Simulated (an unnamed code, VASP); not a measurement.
**Ge: VASP and the unnamed code over several settings**

```
Ge
1.0
    -1.60842    1.60842    1.87318
     1.60842   -1.60842    1.87318
     1.60842    1.60842   -1.87318
Ge
1
Direct
  0.50000 0.50000 0.00000
```

Single points on this cell with VASP 6.6.1 and the unnamed code. Each row is one pair of runs.

| level | spin | k mesh | smearing | VASP's potentials, cutoff | unnamed code's potentials, cutoff | gap on the k mesh at the Fermi level (eV), VASP | gap on the k mesh at the Fermi level (eV), the unnamed code | pressure (GPa), VASP | pressure (GPa), the unnamed code |
| --- | --- | --- | --- | --- | --- | --- | --- | --- | --- |
| HSE06 | off | 6 × 6 × 6 | fermi-dirac, width 0.05 eV | VASP PAW PBE potentials, release 64 (Ge_d), 520 eV | unnamed-code PAW, 420 eV | none | none | -1.2 | -1.4 |
| r2SCAN0 | off | 6 × 6 × 6 | fermi-dirac, width 0.05 eV | VASP PAW PBE potentials, release 64 (Ge_d), 520 eV | unnamed-code PAW, 500 eV | none | none | -2.9 | -2.6 |
| r2SCANh | off | 6 × 6 × 6 | fermi-dirac, width 0.05 eV | VASP PAW PBE potentials, release 64 (Ge_d), 520 eV | unnamed-code PAW, 500 eV | none | none | -2.0 | -1.8 |
| PBE | off | 12 × 12 × 12 | gaussian, width 0.022 eV | VASP PAW PBE potentials, release 64 (Ge_d), 500 eV | unnamed-code PAW, 420 eV | none | none | 0.7 | 0.8 |
| HSE06 | non-collinear, zero start, SOC | 5 × 5 × 5 | fermi-dirac, width 0.05 eV | VASP PAW PBE potentials, release 64 (Ge_d), 520 eV | unnamed-code PAW, 420 eV | - | - | -0.8 | ? |

Fill in what the unnamed code gave in row 5.

pressure (GPa): -1.0.

A gap of «none» marks a metal or a gap that the smearing closes.

The k mesh is coarse in some rows, so the values compare programs but aren't converged.

Wall times: PBE single point in the unnamed code, 0.55 s on 2 threads. Between them, the runs used 1 to 2 threads of various AMD EPYC and Intel Xeon processors, plus one NVIDIA H100 GPU for 3 of the runs. The hosts were shared with other jobs. The unnamed code was a development build.
